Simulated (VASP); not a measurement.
Write the native input for VASP 6.6.1 that does the following.

```
Task                   : single point
Functional             : r2SCAN
Potentials or basis    : VASP PAW PBE potentials, release 64 (Cr_pv)
Cutoff                 : 520 eV
k mesh                 : 17 × 17 × 17
Occupations            : fermi-dirac, width 0.1 eV
Spin                   : no spin polarisation
Dipole correction      : no
Further INCAR settings : ALGO = Normal; EDIFF = 1e-06; NBANDS = 12
```

The system is Cr.

```xyz
1
Lattice="0.0000 1.8229 1.8229 1.8229 0.0000 1.8229 1.8229 1.8229 0.0000" Properties=species:S:1:pos:R:3 pbc="T T T"
Cr    0.0000    0.0000    0.0000
```

This cell differs from its parent crystal: volume scaled by 1.04.

One way to write it, as run:

POSCAR

```
Cr
1.0
    0.0000000000      1.8228665111      1.8228665111
    1.8228665111      0.0000000000      1.8228665111
    1.8228665111      1.8228665111      0.0000000000
Cr
1
Direct
    0.0000000000      0.0000000000      0.0000000000
```

INCAR.step1

```
ALGO = Normal ; EDIFF = 1E-4
ENCUT = 520 ; GGA = PE
ISMEAR = -1 ; LASPH = T
LCHARG = F ; LREAL = F
LWAVE = T ; NBANDS = 12
NELM = 80 ; PREC = Accurate
SIGMA = 0.1
```

INCAR.step2

```
ALGO = Normal ; EDIFF = 1E-6
ENCUT = 520 ; ISIF = 2
ISMEAR = -1 ; ISTART = 1
LASPH = T ; LCHARG = T
LELF = T ; LMIXTAU = T
LREAL = F ; LVHAR = T
LWAVE = F ; METAGGA = R2SCAN
NBANDS = 12 ; NELM = 80
PREC = Accurate ; SIGMA = 0.1
```

KPOINTS

```
k-points
0
Gamma
  17 17 17
```

Potentials or basis: VASP PAW PBE potentials, release 64 (Cr_pv).

Launch:

```bash
$ cat potpaw_PBE.64/Cr_pv/POTCAR > POTCAR
$ cp INCAR.step1 INCAR
$ mpirun -np 1 vasp_std > vasp.out
$ cp INCAR.step2 INCAR
$ mpirun -np 1 vasp_std > vasp.out
```

It gave:

- Pressure: -8.7 GPa
- Band gap on the k mesh: zero (band 6 reaches 12.68 eV, above the bottom of band 7 at 9.57 eV)

Caveat: the PAW data sets were made with another functional, which shifts forces and pressure a little; the run has no spin polarisation.

Run time: 2.6 min on 1 thread of Intel Xeon 8259CL (shared host), peak memory 0.14 GiB.
